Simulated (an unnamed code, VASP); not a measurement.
## Ag in VASP and in the unnamed code

File POSCAR:

```
Ag
1.0
    0.0000000000      2.2065480000      2.1248240000
    2.2065480000      0.0000000000      2.1248240000
    2.2065480000      2.2065480000      0.0000000000
Ag
1
Direct
    0.0000000000      0.0000000000      0.0000000000
```

The input INCAR.step1:

```
SYSTEM = Ag
PREC = Accurate ; ENCUT = 520
ISMEAR = 0 ; SIGMA = 0.15
LREAL = .False. ; LASPH = .True.
NELM = 60 ; NBANDS = 12
GGA = PE ; ALGO = Normal
EDIFF = 1E-4 ; LWAVE = .True.
LCHARG = .False.
```

File INCAR.step2:

```
SYSTEM = Ag
PREC = Accurate ; ENCUT = 520
EDIFF = 1E-7 ; ISMEAR = 0
SIGMA = 0.15 ; LREAL = .False.
LASPH = .True. ; NELM = 60
ALGO = Normal ; ISIF = 2
LWAVE = .False. ; LCHARG = .True.
METAGGA = R2SCAN ; LMIXTAU = .True.
LELF = .True. ; LVHAR = .True.
NBANDS = 12 ; ISTART = 1
```

The input KPOINTS:

```
Automatic mesh
0
Gamma
  20 20 20
  0 0 0
```

Input for the unnamed code:

```yaml
crystal:
  lattice:
    - [0.0, 2.206548, 2.124824]
    - [2.206548, 0.0, 2.124824]
    - [2.206548, 2.206548, 0.0]
  atoms:
    - { symbol: Ag, position: [0.0, 0.0, 0.0] }
basis:
  ecutwfc: 500
kpoints:
  mp_grid: { grid: [20, 20, 20] }
hamiltonian:
  xc: r2scan
scf:
  occupations: { method: gaussian, width: 0.15 }
output:
  forces: true
  stress: true
  eigenvalues: true
```

Change from the starting cell: strain +0.080 along x and y, +0.040 along z, atoms carried along.

Alike in both runs: task single point; functional r2SCAN; k mesh 20 × 20 × 20; occupations gaussian, width 0.15 eV; no spin polarisation.

|  | VASP | unnamed code |
| --- | --- | --- |
| version | VASP 6.6.1 | unnamed code |
| potentials or method | VASP PAW PBE potentials, release 64 (Ag) | scalar-relativistic, plane waves, PAW |
| plane-wave cutoff (eV) | 520 | 500 |
| valence electrons in the cell | 11 | 19 |

The unnamed code gave:

```
gap on the k mesh at the Fermi level (eV)                     : none
pressure (GPa)                                                : -11.1
traceless stress, the component that is largest in VASP (GPa) : 0.40
```

Problem. Which values does VASP return?

Solution. gap on the k mesh at the Fermi level (eV): none; pressure (GPa): -11.1; traceless stress, the component that is largest in VASP (GPa): 0.41.

VASP's potentials were made for PBE, not for r2SCAN. A gap of «none» marks a metal or a gap that the smearing closes. With one functional, cell and mesh, what is left measures potentials, basis and numerics. VASP's potentials hold 11 valence electrons a cell and the unnamed code's 19, so a difference there can come from the potentials and not from the codes.

Run times:

- unnamed code: 12 s of wall time on 1 thread of an Intel Xeon Platinum 8488C (Sapphire Rapids), started by `dft run input.yaml --threads 1 --pin off --max-ram 2560MiB --backend cpu --events-out ev --progress --plain --runs-dir out`.

Each run was timed once on a shared host, so it is rough. A time includes anything else that the run computed. The unnamed code was a development build. These times show the scale of the cost.
